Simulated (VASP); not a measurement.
Wanted: the native input for a VASP 6.6.1 run.

| Quantity | Value |
| --- | --- |
| Task | relaxation of cell and atoms |
| Functional | PBEsol |
| Potentials or basis | VASP PAW PBE potentials, release 64 (Rh_pv) |
| Cutoff | 500 eV |
| k mesh | 18 × 18 × 18 |
| Occupations | gaussian, width 0.1 eV |
| Spin | no spin polarisation |
| Dipole correction | no |
| Further INCAR settings | ALGO = Normal; EDIFF = 1e-07; IBRION = 2; EDIFFG = -0.002; NSW = 100; ISIF = 3 |

The structure of Rh lies in POSCAR:

```
Rh
1.0
    0.0000000000      1.8900000000      1.8900000000
    1.8900000000      0.0000000000      1.8900000000
    1.8900000000      1.8900000000      0.0000000000
Rh
1
Direct
    0.0000000000      0.0000000000      0.0000000000
```

One way to write it, as run:

INCAR

```
PREC = Accurate
ENCUT = 500
EDIFF = 1E-7
ISMEAR = 0
SIGMA = 0.1
LREAL = F
LASPH = T
NELM = 120
ALGO = Normal
ISIF = 3
LWAVE = F
LCHARG = F
GGA = PS
IBRION = 2
NSW = 100
EDIFFG = -0.002
GGA_COMPAT = F
NELMIN = 4
```

KPOINTS

```
regular mesh
0
Gamma
  18 18 18
```

Potentials or basis: VASP PAW PBE potentials, release 64 (Rh_pv).

Command:

```bash
$ cat potpaw_PBE.64/Rh_pv/POTCAR > POTCAR
$ mpirun -np 1 vasp_std > vasp.out
```

It gave:

The relaxed volume is 13.50 Å³/atom, the relaxed cell is a = 2.673 Å, b = 2.673 Å, c = 2.673 Å, α = 60.00°, β = 60.00°, γ = 60.00° and the space group after relaxing (to 0.1 Å) is Fm-3m (No. 225). The energy gained by relaxing is 0.0 meV/atom. The ionic steps are 3. The pressure after relaxing is 0.0 GPa and the band gap on the k mesh is zero (an odd number of electrons rules out a gap without spin polarisation).

Caveat: the PAW data sets were made with another functional, which shifts forces and pressure a little.

Wall time 34 s on 1 thread of Intel Xeon 8481C, with other jobs on the host, peak memory 0.15 GiB.
